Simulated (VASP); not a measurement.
# In2SiH2 (R3m) in VASP: single point with PBE

Aim: the single point of In2SiH2 with PBE.

Program: VASP 6.6.1. These are calculated values, not measurements. Logs are shortened: lines on timing, memory, paths and dates and some standing lists are left out, and cuts for length are marked.

## 1. The cell of the first run

It takes space group R3m (No. 160, trigonal). Conventional cell: a = 7.899 Å, b = 7.899 Å, c = 11.112 Å, α = 90.00°, β = 90.00°, γ = 120.00°. Within 3.3 Å of In (site symmetry m) lie 4 H at 2.43 to 3.21 Å and 2 Si at 2.76 to 2.79 Å and 2 In at 3.07 Å. In (site symmetry 3m) has 2 Si at 2.59 to 2.70 Å and 6 H at 3.11 to 3.12 Å within 3.4 Å. Si (site symmetry 3m) has 4 H at 1.59 to 1.62 Å within 2.1 Å. Within 3.4 Å of Si (site symmetry 3m) lie 4 In at 2.59 to 2.76 Å and 3 H at 3.32 Å. H (site symmetry m) has 1 Si at 1.62 Å within 2.2 Å. H (site symmetry 3m) has 1 Si at 1.59 Å within 2.1 Å.

The cell was generated, and may not be a known phase.

## 2. Single point, PBE

File INCAR:

```
SYSTEM = In2SiH2
  PREC = Accurate
  ENCUT = 500
  EDIFF = 1E-6
  ISMEAR = 0
  SIGMA = 0.15
  LREAL = .FALSE.
  LASPH = .TRUE.
  NELM = 120
  ALGO = Normal
  ISIF = 2
  LWAVE = .FALSE.
  LCHARG = .FALSE.
  GGA = PE
  NBANDS = 43
  GGA_COMPAT = .FALSE.
```

File KPOINTS:

```
regular mesh
0
G
  2 2 2
  0 0 0
```

File POSCAR:

```
In2SiH2
1.0
    3.9494871831      2.2802374869      3.7039350287
   -3.9494871831      2.2802374869      3.7039350287
    0.0000000000     -4.5604749780      3.7039350261
In Si H
4 2 4
Direct
    0.7553247820      0.1440626257      0.7553247820
    0.7553247820      0.7553247820      0.1440626257
    0.1440626257      0.7553247820      0.7553247820
    0.3085775839      0.3085775839      0.3085775839
    0.5513157872      0.5513157872      0.5513157872
    0.0756267006      0.0756267006      0.0756267006
    0.4288825750      0.7847752593      0.4288825750
    0.4288825750      0.4288825750      0.7847752593
    0.7847752593      0.4288825750      0.4288825750
    0.6942345792      0.6942345792      0.6942345792
```

Potentials or basis: VASP PAW PBE potentials, release 64 (In_d, Si, H).

Launch:

```
cat potpaw_PBE.64/In_d/POTCAR potpaw_PBE.64/Si/POTCAR potpaw_PBE.64/H/POTCAR > POTCAR
mpirun -np 1 vasp_std > vasp.out
```

OUTCAR:

```text
SYSTEM = In2SiH2
   PREC = Accurate
   ENCUT = 500
   EDIFF = 1E-6
   ISMEAR = 0
   LREAL = .FALSE.
   LASPH = .TRUE.
   NELM = 120
   ISIF = 2
   GGA = PE

 ion  position               nearest neighbor table
   1  0.755  0.144  0.755-   9 2.43   8 2.43   6 2.76   5 2.79   2 3.07   3 3.07   4 3.88
   2  0.755  0.755  0.144-   7 2.43   9 2.43   6 2.76   5 2.79   1 3.07   3 3.07   4 3.88
   3  0.144  0.755  0.755-   7 2.43   8 2.43   6 2.76   5 2.79   2 3.07   1 3.07   4 3.88
   4  0.309  0.309  0.309-   6 2.59   5 2.70   2 3.88   1 3.88   3 3.88
   5  0.551  0.551  0.551-  10 1.59   8 1.62   9 1.62   7 1.62   4 2.70   2 2.79   3 2.79   1 2.79

   6  0.076  0.076  0.076-   4 2.59   2 2.76   3 2.76   1 2.76
   7  0.429  0.785  0.429-   5 1.62   3 2.43   2 2.43
   8  0.429  0.429  0.785-   5 1.62   3 2.43   1 2.43
   9  0.785  0.429  0.429-   5 1.62   1 2.43   2 2.43
  10  0.694  0.694  0.694-   5 1.59

  LATTYP: Found a trigonal (rhomboedric) cell.
 ALAT       =     5.8751226968
 COS(alpha) =     0.0961891899

  Lattice vectors:

 A1 = (   3.9494871831,   2.2802374869,   3.7039350287)
 A2 = (  -3.9494871831,   2.2802374869,   3.7039350287)
 A3 = (   0.0000000000,  -4.5604749780,   3.7039350261)

Analysis of symmetry for initial positions (statically):
=====================================================================
 Subroutine PRICEL returns:
 Original cell was already a primitive cell.

 Routine SETGRP: Setting up the symmetry group for a
 trigonal (rhombohedral) supercell.

 Subroutine GETGRP returns: Found  6 space group operations
 (whereof  6 operations were pure point group operations)
 out of a pool of 12 trial point group operations.

The static configuration has the point symmetry C_3v.

Analysis of symmetry for dynamics (positions and initial velocities):
=====================================================================
 Subroutine PRICEL returns:
 Original cell was already a primitive cell.

 Routine SETGRP: Setting up the symmetry group for a
 trigonal (rhombohedral) supercell.

 Subroutine GETGRP returns: Found  6 space group operations
 (whereof  6 operations were pure point group operations)
 out of a pool of 12 trial point group operations.

The dynamic configuration has the point symmetry C_3v.

 Subroutine INISYM returns: Found  6 space group operations
 (whereof  6 operations are pure point group operations),
 and found     1 'primitive' translations

----------------------------------------------------------------------------------------

                                     Primitive cell

  volume of cell :     200.1407

  direct lattice vectors                    reciprocal lattice vectors
     3.949487183  2.280237487  3.703935029     0.126598714  0.073091802  0.089994379
    -3.949487183  2.280237487  3.703935029    -0.126598714  0.073091802  0.089994379
     0.000000000 -4.560474978  3.703935026     0.000000000 -0.146183604  0.089994379

  length of vectors
     5.875122697  5.875122697  5.875122697     0.171664307  0.171664307  0.171664307

  position of ions in fractional coordinates (direct lattice)
     0.755324782  0.144062626  0.755324782
     0.755324782  0.755324782  0.144062626
     0.144062626  0.755324782  0.755324782
     0.308577584  0.308577584  0.308577584
     0.551315787  0.551315787  0.551315787
     0.075626701  0.075626701  0.075626701
     0.428882575  0.784775259  0.428882575
     0.428882575  0.428882575  0.784775259
     0.784775259  0.428882575  0.428882575
     0.694234579  0.694234579  0.694234579

  ion indices of the primitive-cell ions
   primitive index   ion index
                 1           1
                 2           2
                 3           3
                 4           4
                 5           5
                 6           6
                 7           7
                 8           8
                 9           9
                10          10

----------------------------------------------------------------------------------------

 KPOINTS: regular mesh

Automatic generation of k-mesh.
 Grid dimensions read from file:
 generate k-points for:    2    2    2

 Generating k-lattice:

  Cartesian coordinates                     Fractional coordinates (reciprocal lattice)
     0.063299357  0.036545901  0.044997190     0.500000000  0.000000000  0.000000000
    -0.063299357  0.036545901  0.044997190     0.000000000  0.500000000  0.000000000
     0.000000000 -0.073091802  0.044997190     0.000000000  0.000000000  0.500000000

  Length of vectors
     0.085832153  0.085832153  0.085832153

  Shift w.r.t. Gamma in fractional coordinates (k-lattice)
     0.000000000  0.000000000  0.000000000

 Subroutine IBZKPT returns following result:
 ===========================================

 Found      4 irreducible k-points:

 Following reciprocal coordinates:
            Coordinates               Weight
  0.000000  0.000000  0.000000      1.000000
  0.500000  0.000000 -0.000000      3.000000
  0.500000  0.500000 -0.000000      3.000000
  0.500000  0.500000  0.500000      1.000000
   k-points           NKPTS =      4   k-points in BZ     NKDIM =      4   number of bands    NBANDS=     43
   number of dos      NEDOS =    301   number of ions     NIONS =     10
   total plane-waves  NPLWV = 110592
   dimension x,y,z NGX =    48 NGY =   48 NGZ =   48
   dimension x,y,z NGXF=    96 NGYF=   96 NGZF=   96
   ions per type =               4   2   4
   NGX,Y,Z   is equivalent  to a cutoff of  13.58, 13.58, 13.58 a.u.
   NGXF,Y,Z  is equivalent  to a cutoff of  27.16, 27.16, 27.16 a.u.
 SYSTEM =  In2SiH2
   PREC   = accura    normal or accurate (medium, high low for compatibility)
   ISTART =      0    job   : 0-new  1-cont  2-samecut
   ICHARG =      2    charge: 1-file 2-atom 10-const
   ISPIN  =      1    spin polarized calculation?
   LNONCOLLINEAR =      F non collinear calculations
   LSORBIT =      F    spin-orbit coupling
   LASPH  =      T    aspherical Exc in radial PAW
   ENCUT  =  500.0 eV  36.75 Ry    6.06 a.u.  10.71 10.71 10.71*2*pi/ulx,y,z
   NELM   =    120;   NELMIN=  2; NELMDL= -5     # of ELM steps
   EDIFF  = 0.1E-05   stopping-criterion for ELM
   LREAL  =      F    real-space projection
   EDIFFG = 0.1E-04   stopping-criterion for IOM
   NSW    =      0    number of steps for IOM
   IBRION =     -1    ionic relax: 0-MD 1-quasi-New 2-CG
   NFREE  =      0    steps in history (QN), initial steepest desc. (CG)
   ISIF   =      2    stress and relaxation
   ISYM   =      2    0-nonsym 1-usesym 2-fastsym
   POTIM  = 0.5000    time-step for ionic-motion
   TEBEG  =    0.0;   TEEND  =   0.0 temperature during run
   PSTRESS=    0.0 pullay stress
   NELECT =      64.0000    total number of electrons
   NUPDOWN=      -1.0000    fix difference up-down
   EMIN   =  10.00;   EMAX   =-10.00  energy-range for DOS
   EFERMI =   0.00;   METHOD = LEGACY
   ISMEAR =     0;   SIGMA  =   0.15  broadening in eV -4-tet -1-fermi 0-gaus
   EFERMI_NEDOS =   21; number of points for ismear=-14 and -15
   IALGO  =     38    algorithm
   IMIX   =      4    mixing-type and parameters
     AMIX     =   0.40;   BMIX     =  1.00
     AMIX_MAG =   1.60;   BMIX_MAG =  1.00
  volume/ion in A,a.u.               =      20.01       135.06
  Fermi-wavevector in a.u.,A,eV,Ry     =   1.119497  2.115543 17.051829  1.253274
  Thomas-Fermi vector in A             =   2.256137
   LORBIT       =      0    0 simple, 1 ext, 2 COOP (PROOUT), +10 PAW based schemes
   GGA     = PE    functional components
   LHFCALC =     F    Hartree Fock is set to
   AEXX    =    0.0000 exact exchange contribution
   IVDW    =     0    specifies the selected vdW correction
   LEPSILON=     F    determine dielectric tensor
   LRPA    =     F    only Hartree local field effects (RPA)
 non-spin polarized calculation
 Gauss-broadening in eV      SIGMA  =   0.15
  energy-cutoff  :      500.00
  volume of cell :      200.14
 maximum number of plane-waves:      5102
 NGX is ok and might be reduce to    48

 number of electron      64.0000023 magnetization

 Free energy of the ion-electron system (eV)
  ---------------------------------------------------
  ext. energy  EPLUGINS =         0.00000000
  ---------------------------------------------------
  free energy    TOTEN  =       -29.94240499 eV

  energy without entropy =      -29.90242485  energy(sigma->0) =      -29.92241492

 E-fermi :   4.1685     XC(G=0):  -8.8792

 val. band max:        4.1375215365   @ k =   0.5000   0.0000  -0.0000
 cond. band min:       4.3128018972   @ k =   0.5000   0.5000   0.5000
 fundamental gap:      0.1752803607
 Fermi energy:         4.1684864545

 k-point     1 :       0.0000    0.0000    0.0000
  band No.  band energies     occupation
      1     -10.5158      2.00000
      2     -10.3650      2.00000
      3     -10.3650      2.00000
      4     -10.3459      2.00000
      5     -10.2137      2.00000
      6     -10.1948      2.00000
[... 35 lines left out ...]
     42       8.6797      0.00000
     43       8.9566      0.00000

 k-point     2 :       0.5000    0.0000   -0.0000
  band No.  band energies     occupation
      1     -10.4661      2.00000
      2     -10.3599      2.00000
      3     -10.3353      2.00000
      4     -10.3351      2.00000
      5     -10.2318      2.00000
      6     -10.2092      2.00000
[... 35 lines left out ...]
     42       9.7161      0.00000
     43       9.7584      0.00000

 k-point     3 :       0.5000    0.5000   -0.0000
  band No.  band energies     occupation
      1     -10.4651      2.00000
      2     -10.3557      2.00000
      3     -10.3355      2.00000
      4     -10.3294      2.00000
      5     -10.2389      2.00000
      6     -10.1992      2.00000
[... 35 lines left out ...]
     42       9.5455      0.00000
     43       9.8899      0.00000

 k-point     4 :       0.5000    0.5000    0.5000
  band No.  band energies     occupation
      1     -10.5145      2.00000
      2     -10.3587      2.00000
      3     -10.3587      2.00000
      4     -10.3309      2.00000
      5     -10.2072      2.00000
      6     -10.1962      2.00000
[... 35 lines left out ...]
     42       8.9418      0.00000
     43       8.9418      0.00000

------------------------ aborting loop because EDIFF is reached ----------------------------------------

  FORCE on cell =-STRESS in cart. coord.  units (eV):
  Direction    XX          YY          ZZ          XY          YZ          ZX
  --------------------------------------------------------------------------------------
  -------------------------------------------------------------------------------------
  Total       -0.1847503     -0.1847503     -0.7713472      0.0000000      0.0000000      0.0000000
  in kB       -1.4789729     -1.4789729     -6.1748316      0.0000000      0.0000000      0.0000000
  external PRESSURE =      -3.0442592 kB  Pullay stress =       0.0000000 kB

 VOLUME and BASIS-vectors are now :
 -----------------------------------------------------------------------------
  energy-cutoff  :      500.00
  volume of cell :      200.14
      direct lattice vectors                 reciprocal lattice vectors
     3.949487183  2.280237487  3.703935029     0.126598714  0.073091802  0.089994379
    -3.949487183  2.280237487  3.703935029    -0.126598714  0.073091802  0.089994379
     0.000000000 -4.560474978  3.703935026     0.000000000 -0.146183604  0.089994379

 POSITION                                       TOTAL-FORCE (eV/Angst)
 -----------------------------------------------------------------------------------
      2.41417     -1.39382      6.12895        -0.002933      0.001693     -0.026955
      0.00000      2.78765      6.12895         0.000000     -0.003386     -0.026955
     -2.41417     -1.39382      6.12895         0.002933      0.001693     -0.026955
      0.00000     -0.00000      3.42885         0.000000      0.000000     -0.016237
      0.00000     -0.00000      6.12611         0.000000     -0.000000      0.027046
      0.00000     -0.00000      0.84035         0.000000     -0.000000      0.074519
     -1.40559      0.81152      6.08386         0.031860     -0.018394     -0.007810
      0.00000     -1.62304      6.08386         0.000000      0.036789     -0.007810
      1.40559      0.81152      6.08386        -0.031860     -0.018394     -0.007810
      0.00000     -0.00000      7.71420         0.000000     -0.000000      0.018968
 -----------------------------------------------------------------------------------
    total drift:                                0.000000     -0.000000     -0.000453

  FREE ENERGIE OF THE ION-ELECTRON SYSTEM (eV)
  ---------------------------------------------------
  free  energy   TOTEN  =       -29.9424049948 eV

  energy  without entropy=      -29.9024248457  energy(sigma->0) =      -29.92241492
```

Wall time 48 s (1 thread of Intel Xeon 8481C, shared host); peak memory 0.33 GiB.

What came out:

```yaml
Free_energy: -29.9424 eV
Pressure: -0.3 GPa
Largest_force: 0.075 eV/Å
Band_gap_on_the_k_mesh: zero (bands 32 and 33 overlap by 0.18 eV)
```

Forces in eV/Å, atoms in the order of the input:
```
In  -0.003  0.002 -0.027
In   0.000 -0.003 -0.027
In   0.003  0.002 -0.027
In   0.000  0.000 -0.016
Si   0.000  0.000  0.027
Si   0.000  0.000  0.075
H    0.032 -0.018 -0.008
H    0.000  0.037 -0.008
H   -0.032 -0.018 -0.008
H    0.000  0.000  0.019
```

Caveat: the k points lie up to 0.54 Å⁻¹ apart; spin-orbit coupling is left out, which moves the levels of the heavy elements.

The gap in the log of VASP goes by the Fermi energy; the results here count the filled bands.